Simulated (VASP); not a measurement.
# Ta3N (Cm) in VASP: single point with PBE

Aim: the single point of Ta3N with PBE.

All numbers are computed with VASP 6.6.1; they aren't measurements. Logs are shortened: lines on timing, memory, paths and dates and some standing lists are left out, and cuts for length are marked.

### Step 1. The cell of the first run

Symmetry: Cm, No. 8, monoclinic system. Conventional cell: a = 5.234 Å, b = 3.022 Å, c = 7.558 Å, α = 90.00°, β = 90.00°, γ = 90.00°. Ta (site symmetry m) has 12 Ta at 3.02 Å and 2 N at 3.58 to 3.99 Å within 4.0 Å. Within 2.9 Å of Ta (site symmetry m) lie 3 N at 2.20 to 2.37 Å. Ta (site symmetry m) has 3 N at 2.01 to 2.19 Å within 2.7 Å. Within 2.7 Å of N (site symmetry m) lie 6 Ta at 2.01 to 2.37 Å.

### Step 2. Single point, PBE

INCAR reads:

```
SYSTEM = Ta3N
ALGO = Normal ; EDIFF = 1E-6
ENCUT = 520 ; GGA = PE
ISIF = 2 ; ISMEAR = 0
LASPH = .True. ; LCHARG = .False.
LREAL = .False. ; LWAVE = .False.
NBANDS = 27 ; NELM = 80
PREC = Accurate ; SIGMA = 0.15
```

KPOINTS reads:

```
k-points
0
Gamma
  18 18 6
  0 0 0
```

POSCAR reads:

```
Ta3N
1.0
    3.0217748255      0.0000000000      0.0000000000
   -1.5108874128      2.6169337634      0.0000000000
    0.0000000000      0.0000000000      7.5575881873
Ta N
3 1
Direct
    0.0551617021      0.0275808510      0.5270075785
    0.3884950354      0.6942475177      0.2006026332
    0.7218283687      0.3609141844      0.8534125238
    0.0000000000      0.0000000000      0.0000000000
```

Potentials or basis: VASP PAW PBE potentials, release 64 (Ta_pv, N).

Command:

```sh
$ cat potpaw_PBE.64/Ta_pv/POTCAR potpaw_PBE.64/N/POTCAR > POTCAR
$ mpirun -np 1 vasp_std > vasp.out
```

OUTCAR:

```text
SYSTEM = Ta3N
   EDIFF = 1E-6
   ENCUT = 520
   GGA = PE
   ISIF = 2
   ISMEAR = 0
   LASPH = .True.
   LREAL = .False.
   NELM = 80
   PREC = Accurate

 ion  position               nearest neighbor table
   1  0.055  0.028  0.527-   3 3.02   3 3.02   2 3.02   2 3.02   2 3.02   3 3.02
   2  0.388  0.694  0.201-   4 2.20   4 2.37   4 2.37   1 3.02   1 3.02   1 3.02   3 3.15   3 3.15
                             3 3.15
   3  0.722  0.361  0.853-   4 2.01   4 2.01   4 2.19   1 3.02   1 3.02   1 3.02   2 3.15   2 3.15
                             2 3.15
   4  0.000  0.000  0.000-   3 2.01   3 2.01   3 2.19   2 2.20   2 2.37   2 2.37

  LATTYP: Found a hexagonal cell.
 ALAT       =     3.0217748255
 C/A-ratio  =     2.5010428055

  Lattice vectors:

 A1 = (   3.0217748255,   0.0000000000,   0.0000000000)
 A2 = (  -1.5108874128,   2.6169337634,   0.0000000000)
 A3 = (   0.0000000000,   0.0000000000,   7.5575881873)

Analysis of symmetry for initial positions (statically):
=====================================================================
 Subroutine PRICEL returns:
 Original cell was already a primitive cell.

 Routine SETGRP: Setting up the symmetry group for a
 hexagonal supercell.

 Subroutine GETGRP returns: Found  2 space group operations
 (whereof  2 operations were pure point group operations)
 out of a pool of 24 trial point group operations.

The static configuration has the point symmetry C_1h.

Analysis of symmetry for dynamics (positions and initial velocities):
=====================================================================
 Subroutine PRICEL returns:
 Original cell was already a primitive cell.

 Routine SETGRP: Setting up the symmetry group for a
 hexagonal supercell.

 Subroutine GETGRP returns: Found  2 space group operations
 (whereof  2 operations were pure point group operations)
 out of a pool of 24 trial point group operations.

The dynamic configuration has the point symmetry C_1h.

 Subroutine INISYM returns: Found  2 space group operations
 (whereof  2 operations are pure point group operations),
 and found     1 'primitive' translations

----------------------------------------------------------------------------------------

                                     Primitive cell

  volume of cell :      59.7638

  direct lattice vectors                    reciprocal lattice vectors
     3.021774826  0.000000000  0.000000000     0.330931343  0.191063300  0.000000000
    -1.510887413  2.616933763  0.000000000     0.000000000  0.382126599  0.000000000
     0.000000000  0.000000000  7.557588187     0.000000000  0.000000000  0.132317345

  length of vectors
     3.021774826  3.021774826  7.557588187     0.382126599  0.382126599  0.132317345

  position of ions in fractional coordinates (direct lattice)
     0.055161702  0.027580851  0.527007578
     0.388495035  0.694247518  0.200602633
     0.721828369  0.360914184  0.853412524
     0.000000000  0.000000000  0.000000000

  ion indices of the primitive-cell ions
   primitive index   ion index
                 1           1
                 2           2
                 3           3
                 4           4

----------------------------------------------------------------------------------------

 KPOINTS: k-points

Automatic generation of k-mesh.
 Grid dimensions read from file:
 generate k-points for:   18   18    6

 Generating k-lattice:

  Cartesian coordinates                     Fractional coordinates (reciprocal lattice)
     0.018385075  0.010614628  0.000000000     0.055555556  0.000000000  0.000000000
     0.000000000  0.021229256  0.000000000     0.000000000  0.055555556  0.000000000
     0.000000000  0.000000000  0.022052891     0.000000000  0.000000000  0.166666667

  Length of vectors
     0.021229256  0.021229256  0.022052891

  Shift w.r.t. Gamma in fractional coordinates (k-lattice)
     0.000000000  0.000000000  0.000000000

 Subroutine IBZKPT returns following result:
 ===========================================

 Found    524 irreducible k-points:

 Following reciprocal coordinates:
            Coordinates               Weight
  0.000000  0.000000  0.000000      1.000000
  0.055556 -0.000000  0.000000      2.000000
  0.000000  0.055556  0.000000      4.000000
  0.111111 -0.000000  0.000000      2.000000
  0.000000  0.111111  0.000000      4.000000
  0.166667 -0.000000  0.000000      2.000000
[... 16 lines left out ...]
 -0.055556  0.166667  0.000000      4.000000
 -0.166667  0.111111  0.000000      4.000000
 [... further k-points ...]
   k-points           NKPTS =    524   k-points in BZ     NKDIM =    524   number of bands    NBANDS=     27
   number of dos      NEDOS =    301   number of ions     NIONS =      4
   total plane-waves  NPLWV =  32256
   dimension x,y,z NGX =    24 NGY =   24 NGZ =   56
   dimension x,y,z NGXF=    48 NGYF=   48 NGZF=  112
   ions per type =               3   1
   NGX,Y,Z   is equivalent  to a cutoff of  13.20, 13.20, 12.32 a.u.
   NGXF,Y,Z  is equivalent  to a cutoff of  26.41, 26.41, 24.64 a.u.
 SYSTEM =  Ta3N
   PREC   = accura    normal or accurate (medium, high low for compatibility)
   ISTART =      0    job   : 0-new  1-cont  2-samecut
   ICHARG =      2    charge: 1-file 2-atom 10-const
   ISPIN  =      1    spin polarized calculation?
   LNONCOLLINEAR =      F non collinear calculations
   LSORBIT =      F    spin-orbit coupling
   LASPH  =      T    aspherical Exc in radial PAW
   ENCUT  =  520.0 eV  38.22 Ry    6.18 a.u.   5.62  5.62 14.05*2*pi/ulx,y,z
   NELM   =     80;   NELMIN=  2; NELMDL= -5     # of ELM steps
   EDIFF  = 0.1E-05   stopping-criterion for ELM
   LREAL  =      F    real-space projection
   EDIFFG = 0.1E-04   stopping-criterion for IOM
   NSW    =      0    number of steps for IOM
   IBRION =     -1    ionic relax: 0-MD 1-quasi-New 2-CG
   NFREE  =      0    steps in history (QN), initial steepest desc. (CG)
   ISIF   =      2    stress and relaxation
   ISYM   =      2    0-nonsym 1-usesym 2-fastsym
   POTIM  = 0.5000    time-step for ionic-motion
   TEBEG  =    0.0;   TEEND  =   0.0 temperature during run
   PSTRESS=    0.0 pullay stress
   NELECT =      38.0000    total number of electrons
   NUPDOWN=      -1.0000    fix difference up-down
   EMIN   =  10.00;   EMAX   =-10.00  energy-range for DOS
   EFERMI =   0.00;   METHOD = LEGACY
   ISMEAR =     0;   SIGMA  =   0.15  broadening in eV -4-tet -1-fermi 0-gaus
   EFERMI_NEDOS =   21; number of points for ismear=-14 and -15
   IALGO  =     38    algorithm
   IMIX   =      4    mixing-type and parameters
     AMIX     =   0.40;   BMIX     =  1.00
     AMIX_MAG =   1.60;   BMIX_MAG =  1.00
  volume/ion in A,a.u.               =      14.94       100.83
  Fermi-wavevector in a.u.,A,eV,Ry     =   1.407743  2.660248 26.963211  1.981740
  Thomas-Fermi vector in A             =   2.529971
   LORBIT       =      0    0 simple, 1 ext, 2 COOP (PROOUT), +10 PAW based schemes
   GGA     = PE    functional components
   LHFCALC =     F    Hartree Fock is set to
   AEXX    =    0.0000 exact exchange contribution
   IVDW    =     0    specifies the selected vdW correction
   LEPSILON=     F    determine dielectric tensor
   LRPA    =     F    only Hartree local field effects (RPA)
 non-spin polarized calculation
 Gauss-broadening in eV      SIGMA  =   0.15
  energy-cutoff  :      520.00
  volume of cell :       59.76
 maximum number of plane-waves:      1636
   NGX = 11   NGY = 11   NGZ = 29

 number of electron      38.0000000 magnetization

 Free energy of the ion-electron system (eV)
  ---------------------------------------------------
  ext. energy  EPLUGINS =         0.00000000
  ---------------------------------------------------
  free energy    TOTEN  =       -45.18142391 eV

  energy without entropy =      -45.14479963  energy(sigma->0) =      -45.16311177

 E-fermi :   6.6341     XC(G=0): -12.6886

 val. band max:        6.6334261785   @ k =   0.1111   0.0556   0.5000
 cond. band min:       6.6342791225   @ k =   0.3889   0.0556   0.5000
 fundamental gap:      0.0008529440
 Fermi energy:         6.6340793177

 k-point     1 :       0.0000    0.0000    0.0000
  band No.  band energies     occupation
      1     -28.5285      2.00000
      2     -28.2064      2.00000
      3     -27.8927      2.00000
      4     -27.8730      2.00000
      5     -27.8554      2.00000
      6     -27.8140      2.00000
[... 19 lines left out ...]
     26       9.3068      0.00000
     27       9.8955      0.00000

 k-point     2 :       0.0556   -0.0000    0.0000
  band No.  band energies     occupation
      1     -28.5236      2.00000
      2     -28.2037      2.00000
      3     -27.8998      2.00000
      4     -27.8944      2.00000
      5     -27.8591      2.00000
      6     -27.8385      2.00000
[... 19 lines left out ...]
     26       9.4253      0.00000
     27      10.0139      0.00000

 k-point     3 :       0.0000    0.0556    0.0000
  band No.  band energies     occupation
      1     -28.5239      2.00000
      2     -28.2031      2.00000
      3     -27.9167      2.00000
      4     -27.8837      2.00000
      5     -27.8706      2.00000
      6     -27.8220      2.00000
[... 19 lines left out ...]
     26       9.4759      0.00000
     27      10.0298      0.00000

 k-point     4 :       0.1111   -0.0000    0.0000
  band No.  band energies     occupation
      1     -28.5100      2.00000
      2     -28.1984      2.00000
      3     -27.9529      2.00000
      4     -27.9197      2.00000
      5     -27.9077      2.00000
      6     -27.8704      2.00000
[... 19 lines left out ...]
     26       9.7667      0.00000
     27      10.3061      0.00000
[... 516 lines left out ...]
      4     -27.9828      2.00000
      5     -27.9202      2.00000
      6     -27.8862      2.00000
[... 19 lines left out ...]
     26       9.9011      0.00000
     27      10.5483      0.00000

 k-point    23 :      -0.0556    0.1667    0.0000
  band No.  band energies     occupation
      1     -28.5017      2.00000
      2     -28.1917      2.00000
      3     -28.0557      2.00000
      4     -27.9905      2.00000
      5     -27.9083      2.00000
      6     -27.8489      2.00000
[... 19 lines left out ...]
     26      10.0332      0.00000
     27      10.5419      0.00000

 k-point    24 :      -0.1667    0.1111    0.0000
  band No.  band energies     occupation
      1     -28.4996      2.00000
      2     -28.1947      2.00000
      3     -28.0313      2.00000
      4     -27.9816      2.00000
      5     -27.9137      2.00000
      6     -27.8719      2.00000
[... 19 lines left out ...]
     26       9.7736      0.00000
     27      10.6134      0.00000

 [... further k-points ...]

------------------------ aborting loop because EDIFF is reached ----------------------------------------

  FORCE on cell =-STRESS in cart. coord.  units (eV):
  Direction    XX          YY          ZZ          XY          YZ          ZX
  --------------------------------------------------------------------------------------
  -------------------------------------------------------------------------------------
  Total        1.3288412      2.2730945      1.2959960     -0.8177473      0.1005506      0.1741583
  in kB       35.6242393     60.9382549     34.7437088    -21.9225806      2.6956098      4.6689222
  external PRESSURE =      43.7687343 kB  Pullay stress =       0.0000000 kB

 VOLUME and BASIS-vectors are now :
 -----------------------------------------------------------------------------
  energy-cutoff  :      520.00
  volume of cell :       59.76
      direct lattice vectors                 reciprocal lattice vectors
     3.021774826  0.000000000  0.000000000     0.330931343  0.191063300  0.000000000
    -1.510887413  2.616933763  0.000000000     0.000000000  0.382126599  0.000000000
     0.000000000  0.000000000  7.557588187     0.000000000  0.000000000  0.132317345

 POSITION                                       TOTAL-FORCE (eV/Angst)
 -----------------------------------------------------------------------------------
      0.12501      0.07218      3.98291        -0.031557     -0.018219     -0.282521
      0.12501      1.81680      1.51607        -0.475470     -0.274513     -0.851364
      1.63590      0.94449      6.44974        -1.004810     -0.580127     -1.983965
      0.00000      0.00000      0.00000         1.511836      0.872859      3.117850
 -----------------------------------------------------------------------------------
    total drift:                                0.000070      0.000040      0.000444

  FREE ENERGIE OF THE ION-ELECTRON SYSTEM (eV)
  ---------------------------------------------------
  free  energy   TOTEN  =       -45.1814239094 eV

  energy  without entropy=      -45.1447996329  energy(sigma->0) =      -45.16311177
```

It took 13 min on 1 thread of Intel Xeon Platinum 8488C (Sapphire Rapids), shared host; peak memory 0.72 GiB.

Results:

- Free energy: -45.1814 eV
- Pressure: 4.4 GPa
- Largest force: 3.573 eV/Å
- Band gap on the k mesh: zero (bands 19 and 20 overlap by 1.08 eV)

Forces in eV/Å, atoms in the order of the input:
```
Ta  -0.032 -0.018 -0.283
Ta  -0.475 -0.275 -0.851
Ta  -1.005 -0.580 -1.984
N    1.512  0.873  3.118
```

Stress tensor (GPa, compression positive):
```
 3.56 -2.19  0.47
-2.19  6.09  0.27
 0.47  0.27  3.47
```

Levels at points of the mesh, in eV from the Fermi level:
| k point | band 17 | band 18 | band 19 | band 20 | band 21 | band 22 |
| --- | --- | --- | --- | --- | --- | --- |
| (0.00, 0.00, 0.00) | -0.52 | -0.40 | -0.32 | 0.33 | 0.34 | 1.36 |
| (0.50, 0.00, 0.00) | -1.18 | -0.59 | 0.78 | 0.82 | 0.88 | 3.26 |
| (0.00, 0.50, 0.00) | -1.17 | -0.50 | 0.06 | 0.81 | 0.90 | 3.17 |
| (0.00, 0.00, 0.50) | -0.83 | -0.20 | -0.18 | 0.62 | 0.62 | 0.95 |
| (0.50, 0.00, 0.50) | -1.29 | -0.97 | 0.19 | 1.23 | 1.29 | 2.56 |
| (0.00, 0.50, 0.50) | -1.30 | -1.17 | 0.15 | 0.77 | 1.31 | 2.58 |

Caveat: the cell differs from its parent crystal (all Ta atoms moved -0.250 Å, as atom 1 towards its neighbour atom 2 (Ta) at 3.021 Å); the cell stands under pressure; spin-orbit coupling is left out, which moves the levels of the heavy elements; forces of over 1 eV/Å act on the atoms, so gaps and moduli don't describe the material at rest.
